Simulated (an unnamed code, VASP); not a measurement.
**YZr2: VASP beside the unnamed code**

File INCAR:

```
  ALGO = Normal
  EDIFF = 1E-7
  ENCUT = 520
  GGA = PE
  ISIF = 2
  ISMEAR = 0
  IVDW = 12
  LASPH = T
  LCHARG = F
  LREAL = F
  LWAVE = F
  NBANDS = 24
  NELM = 100
  PREC = Accurate
  SIGMA = 0.1
```

KPOINTS

```
k-points
0
Gamma
  3 3 3
```

File POSCAR:

```
YZr2
1.0
    3.1340725200      1.8094576100      4.4263996900
   -3.1340725200      1.8094576100      4.4263996900
    0.0000000000     -3.6189152200      4.4263996900
Y Zr
1 2
Direct
    0.0893427100      0.0893427100      0.0893427100
    0.6666666700      0.6666666700      0.6666666700
    0.3333333300      0.3333333300      0.3333333300
```

Input for the unnamed code:

```yaml
crystal:
  lattice:
    - [3.13407252, 1.80945761, 4.42639969]
    - [-3.13407252, 1.80945761, 4.42639969]
    - [0.0, -3.61891522, 4.42639969]
  atoms:
    - { symbol: "Y", position: [0.08934271, 0.08934271, 0.08934271] }
    - { symbol: Zr, position: [0.66666667, 0.66666667, 0.66666667] }
    - { symbol: Zr, position: [0.33333333, 0.33333333, 0.33333333] }
basis:
  ecutwfc: 420
kpoints:
  mp_grid: { grid: [3, 3, 3] }
hamiltonian:
  xc: pbe
  dispersion: d3bj
scf:
  occupations: { method: gaussian, width: 0.1 }
  lower_state_search: "off"
output:
  forces: true
  stress: true
  eigenvalues: true
```

Alike in both runs: task single point; functional PBE; dispersion D3(BJ); k mesh 3 × 3 × 3; occupations gaussian, width 0.1 eV; no spin polarisation.

|  | VASP | unnamed code |
| --- | --- | --- |
| version | VASP 6.6.1 | unnamed code |
| potentials or method | VASP PAW PBE potentials, release 64 (Y_sv, Zr_sv), cutoff 520 eV | scalar-relativistic, plane waves, PAW |
| valence electrons in the cell | 35 | 35 |

```csv
,VASP,unnamed code,unnamed code less VASP
gap on the k mesh at the Fermi level (eV),none,none,-
pressure (GPa),-10.6,-10.6,+0.02
"traceless stress, the component that is largest in VASP (GPa)",3.19,3.19,+0.002
rms of the force components (eV/Å),0.434,0.435,+0.0007
```

Atom by atom the forces differ by 0.001 eV/Å (rms over components). A gap of «none» marks a metal or a gap that the smearing closes.

The k mesh is coarse, so the values compare programs but aren't converged.

Cost of the runs:

- unnamed code: 1.9 s of wall time on 1 thread of an Arm Neoverse V2, started by `dft run input.yaml --threads 1 --pin off --max-ram 2560MiB --backend cpu --events-out ev --progress --plain --runs-dir out`.

Each time is that of a single run on a host shared with other jobs, which can slow it. A time includes anything else that the run computed. The unnamed code was a development build.
